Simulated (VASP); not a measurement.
Li:

```
CELL_PARAMETERS angstrom
4.83191 0.00000 0.00000
-2.41596 4.18456 0.00000
0.00000 0.00000 2.99578
ATOMIC_POSITIONS crystal
Li 0.00000 0.00000 0.00000
Li 0.33333 0.66667 0.50000
Li 0.66667 0.33333 0.50000
```

This isn't the form of Li at room conditions, which is bcc.

- Program: VASP 6.6.1
- Task: relaxation of cell and atoms
- Functional: PBE
- Potentials or basis: VASP PAW PBE potentials, release 64 (Li_sv)
- Cutoff: 600 eV
- k mesh: 8 × 8 × 11
- Occupations: fermi-dirac, width 0.08 eV
- Spin: no spin polarisation

At the start: pressure -0.0 GPa; volume 20.19 Å³/atom.

Question: How do energy, volume and symmetry change on relaxing?

Answer: Over 6 steps the energy falls by 4.1 meV/atom and the volume is 20.13 Å³/atom (-0.3 %); space group P6/mmm (No. 191, to 0.1 Å) before and after.

The path:
```
step  energy change (eV)  largest force (eV/Å)  pressure (GPa)  volume (Å³)
   1              0.0000                0.0000           -0.01        60.57
   2             -0.0044                0.0000           -0.02        60.56
   3             -0.0119                0.0000           -0.03        60.50
   4             -0.0124                0.0000           -0.04        60.47
   5             -0.0124                0.0000           -0.04        60.47
   6             -0.0124                0.0000           -0.02        60.40
```

Final structure:
```cif
data_structure
_symmetry_space_group_name_H-M 'P 1'
_symmetry_Int_Tables_number 1
_cell_length_a 4.9140
_cell_length_b 4.9140
_cell_length_c 2.8885
_cell_angle_alpha 90.000
_cell_angle_beta 90.000
_cell_angle_gamma 120.000
_cell_volume 60.40
loop_
_atom_site_label
_atom_site_type_symbol
_atom_site_fract_x
_atom_site_fract_y
_atom_site_fract_z
_atom_site_occupancy
Li1 Li 0.00000 0.00000 0.00000 1
Li2 Li 0.33333 0.66667 0.50000 1
Li3 Li 0.66667 0.33333 0.50000 1
```

Caveat: the cutoff is under 1.25 times the usual one of these potentials, so pressure, stress and relaxed cells hold a basis-set (Pulay) error.

The PBE cell relaxation behind this (3 atoms in its input) took 32 s of wall time on one MPI rank of Intel Xeon 6975P-C (Granite Rapids). The command was `mpirun -np 1 vasp_std > vasp.out`. The host was shared with other jobs.
